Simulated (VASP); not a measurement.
A run of VASP 6.6.1:

File INCAR:

```
ALGO = Fast
EDIFF = 1E-6
ENCUT = 520
GGA = PS
ISIF = 2
ISMEAR = 0
LASPH = T
LCHARG = T
LELF = T
LREAL = F
LVHAR = T
LWAVE = F
NBANDS = 12
NELM = 80
PREC = Accurate
SIGMA = 0.15
```

The input KPOINTS:

```
k-points
0
Gamma
  18 18 18
```

The input POSCAR:

```
Sc
1.0
    0.0000000000      2.2023850000      2.2023850000
    2.2023850000      0.0000000000      2.2023850000
    2.2023850000      2.2023850000      0.0000000000
Sc
1
Direct
    0.0000000000      0.0000000000      0.0000000000
```

Potentials or basis: VASP PAW PBE potentials, release 64 (Sc_sv).

The run is started by

```bash
$ cat potpaw_PBE.64/Sc_sv/POTCAR > POTCAR
$ mpirun -np 1 vasp_std > vasp.out
```

Hardware: 1 thread of Intel(R) Xeon(R) 6975P-C (Granite Rapids) (shared host).

Question: How long does it take, and how much memory?

Answer: It took 19 s on 1 thread of Intel(R) Xeon(R) 6975P-C (Granite Rapids), with other jobs on the host, peak memory 0.16 GiB. Counts: scf iterations 14, k points 195.
